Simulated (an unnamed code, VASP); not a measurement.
# AlP5 in VASP and in the unnamed code

Contents of INCAR:

```
SYSTEM = AlP5
PREC = Accurate
ENCUT = 600
EDIFF = 1E-7
ISMEAR = 0
SIGMA = 0.1
LREAL = .False.
LASPH = .True.
NELM = 80
ALGO = Normal
ISIF = 3
LWAVE = .False.
LCHARG = .False.
GGA = PE
IBRION = 2
NSW = 90
EDIFFG = -0.04
```

File KPOINTS:

```
Automatic mesh
0
Gamma
  4 4 4
  0 0 0
```

File POSCAR:

```
AlP5
1.0
    0.0000000000      3.9856235800      3.9856235800
    3.9856235800      0.0000000000      3.9856235800
    3.9856235800      3.9856235800      0.0000000000
Al P
1 5
Direct
    0.0000000000      0.0000000000      0.0000000000
    0.2500000000      0.2500000000      0.2500000000
    0.1295901500      0.6234699500      0.6234699500
    0.6234699500      0.6234699500      0.6234699500
    0.6234699500      0.6234699500      0.1295901500
    0.6234699500      0.1295901500      0.6234699500
```

Input for the unnamed code:

```yaml
crystal:
  lattice:
    - [0.0, 3.98562358, 3.98562358]
    - [3.98562358, 0.0, 3.98562358]
    - [3.98562358, 3.98562358, 0.0]
  atoms:
    - { symbol: Al, position: [0.0, 0.0, 0.0] }
    - { symbol: P, position: [0.25, 0.25, 0.25] }
    - { symbol: P, position: [0.12959015, 0.62346995, 0.62346995] }
    - { symbol: P, position: [0.62346995, 0.62346995, 0.62346995] }
    - { symbol: P, position: [0.62346995, 0.62346995, 0.12959015] }
    - { symbol: P, position: [0.62346995, 0.12959015, 0.62346995] }
basis:
  ecutwfc: 420
kpoints:
  mp_grid: { grid: [4, 4, 4] }
hamiltonian:
  xc: pbe
scf:
  occupations: { method: gaussian, width: 0.1 }
  lower_state_search: "off"
output:
  forces: true
  stress: true
  eigenvalues: true
relax:
  adjacent_minimum: "off"
  f_tol: 0.04
  max_steps: 70
  cell: { stress_tol: 0.4 }
```

Change from the starting cell: species swapped into the ZrNi5 type (F-43m, No. 216).

Alike in both runs: task relaxation of cell and atoms; functional PBE; k mesh 4 × 4 × 4; occupations gaussian, width 0.1 eV; no spin polarisation.

|  | VASP | unnamed code |
| --- | --- | --- |
| version | VASP 6.6.1 | unnamed code |
| potentials or method | VASP PAW PBE potentials, release 64 (Al, P), cutoff 600 eV | scalar-relativistic, plane waves, PAW |
| valence electrons in the cell | 28 | 28 |

```tsv
	VASP	unnamed code	unnamed code less VASP
gap on the k mesh at the Fermi level, each at its own relaxed structure (eV)	none	none	-
relaxed volume (Å³/atom)	15.18	15.13	-0.048
relaxed cell length with the largest relative difference (Å)	5.050	5.044	-0.0054
```

A gap of «none» marks a metal or a gap that the smearing closes.

Noted on VASP's run: the volume moved by over 15 %.

Time and hardware:

|  | VASP | unnamed code |
| --- | --- | --- |
| wall time | not given | 43 s |
| run on | 1 core | 1 thread |
| processor | Intel Xeon 6975P-C (Granite Rapids) | Intel Xeon at 2.5 GHz (Skylake/Cascade Lake) |
| launch command | `mpirun -np 1 vasp_std > vasp.out` | `dft run input.yaml --threads 1 --pin off --max-ram 2560MiB --backend cpu --events-out ev --progress --plain --runs-dir out` |

Each time is that of a single run on a shared host, so it is rough. The unnamed code's time covers its whole relaxation, of 6 steps. The unnamed code was a development build. These times show the scale of the cost.
